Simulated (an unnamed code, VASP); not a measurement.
# One calculation of NbN, two programs

Contents of INCAR:

```
SYSTEM = NbN
PREC = Accurate
ENCUT = 520
EDIFF = 1E-7
ISMEAR = -1
SIGMA = 0.05
LREAL = .False.
LASPH = .True.
NELM = 200
ALGO = Normal
ISIF = 2
LWAVE = .False.
LCHARG = .False.
ISPIN = 2
MAGMOM = 2 0
LORBIT = 11
LMAXMIX = 4
GGA = PE
IBRION = 2
NSW = 80
EDIFFG = -0.02
GGA_COMPAT = .False.
NELMIN = 4
KPAR = 4
```

The input KPOINTS:

```
Automatic mesh
0
Gamma
  18 18 18
  0 0 0
```

The input POSCAR:

```
NbN
1.0
    0.0000000000      2.1945000000      2.1945000000
    2.1945000000      0.0000000000      2.1945000000
    2.1945000000      2.1945000000      0.0000000000
Nb N
1 1
Direct
    0.5000000000      0.5000000000      0.5000000000
    0.0000000000      0.0000000000      0.0000000000
```

Input for the unnamed code:

```yaml
crystal:
  lattice:
    - [0.0, 2.1945, 2.1945]
    - [2.1945, 0.0, 2.1945]
    - [2.1945, 2.1945, 0.0]
  atoms:
    - { symbol: Nb, position: [0.5, 0.5, 0.5], spin: 2.0 }
    - { symbol: "N", position: [0.0, 0.0, 0.0] }
magnetization:
  spin_polarized: true
kpoints:
  mp_grid: { grid: [18, 18, 18] }
scf:
  occupations: { method: fermi_dirac, width: 0.05 }
hamiltonian:
  xc: pbe
  pseudopotentials: { kind: paw, frozen_core: stored }
output:
  forces: true
  stress: true
  populations: true
  efg: { quadrupole_moments_barn: { Nb: -0.32, "N": 0.02044 } }
  write_density: true
  write_potential: true
  elf: true
  volumetric_format: npy
relax:
  f_tol: 0.02
  max_steps: 60
```

Alike in both runs: task relaxation of the atoms; functional PBE; k mesh 18 × 18 × 18; occupations fermi-dirac, width 0.05 eV; collinear spin.

|  | VASP | unnamed code |
| --- | --- | --- |
| version | VASP 6.6.1 | unnamed code |
| potentials or method | VASP PAW PBE potentials, release 64 (Nb_sv, N) | plane-wave PAW, scalar-relativistic |
| plane-wave cutoff (eV) | 520 | 420 |
| valence electrons in the cell | 18 | 18 |

```tsv
	VASP	unnamed code	unnamed code less VASP
net moment per atom (μB)	0.00	0.00	0.000
```

The unnamed code's warnings: seeded moment not kept, stress scf threshold loose.

Noted on VASP's run: the relaxation stopped at its first step, so nothing moved.

Cost of the runs:

|  | unnamed code | VASP |
| --- | --- | --- |
| wall time | 37 s | not given |
| run on | 1 thread | 4 cores (one MPI rank each) |
| processor | Intel Xeon at 2.5 GHz (Skylake/Cascade Lake) | AMD EPYC 9R45 (Zen 5) |
| launch command | `dft run input.yaml --threads 1 --pin off --max-ram 3072MiB --backend cpu --events-out ev --progress --plain --runs-dir out` | `mpirun -np 4 vasp_std > vasp.out` |

Each run was timed once on a shared host, so it is rough. The unnamed code's time covers its whole relaxation. The unnamed code was a development build.
